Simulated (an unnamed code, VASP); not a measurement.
# Two plane-wave programs on HfBi3O

```
Hf Bi O
1.0
     6.57489    0.00000    0.00000
    -3.28744    5.69402    0.00000
     0.00000    0.00000    3.84878
Hf Bi O
1 3 1
Cartesian
  0.0000 0.0000 0.0000
  3.2874 0.0000 1.9244
  -1.6437 2.8470 1.9244
  1.6437 2.8470 1.9244
  0.0000 0.0000 1.9244
```

Alike in both runs: task relaxation of cell and atoms; functional PBE; k mesh 6 × 6 × 10; occupations gaussian, width 0.1 eV; no spin polarisation.

|  | VASP | unnamed code |
| --- | --- | --- |
| version | VASP 6.6.1 | unnamed code |
| potentials or method | VASP PAW PBE potentials, release 64 (Hf_pv, Bi_d, O) | scalar-relativistic, plane waves, PAW |
| plane-wave cutoff (eV) | 600 | 420 |
| valence electrons in the cell | 61 | 77 |

The unnamed code gave:

| Quantity | Value |
| --- | --- |
| gap on the k mesh at the Fermi level, each at its own relaxed structure (eV) | none |
| relaxed volume (Å³/atom) | 28.58 |
| relaxed length of the cell vector where the two differ most in proportion (Å) | 3.868 |

Estimate VASP's values.

gap on the k mesh at the Fermi level, each at its own relaxed structure (eV): none; relaxed volume (Å³/atom): 28.47; relaxed length of the cell vector where the two differ most in proportion (Å): 3.858.

A gap of «none» marks a metal or a gap that the smearing closes. VASP's potentials hold 61 valence electrons a cell and the unnamed code's 77, so a difference there can come from the potentials and not from the codes.

Spin-orbit coupling is off throughout.

Time and hardware:

|  | VASP | unnamed code |
| --- | --- | --- |
| wall time | not given | 93 s |
| run on | 1 core | 1 thread |
| processor | Intel Xeon Platinum 8488C (Sapphire Rapids) | Arm Neoverse V2 |
| launch command | `mpirun -np 1 vasp_std > vasp.out` | `dft run input.yaml --threads 1 --pin off --max-ram 2560MiB --backend cpu --events-out ev --progress --plain --runs-dir out` |

Each run was timed once on a host shared with other jobs, which can slow it. The unnamed code's time covers its whole relaxation, of 5 steps. The unnamed code was a development build. These times show the scale of the cost.
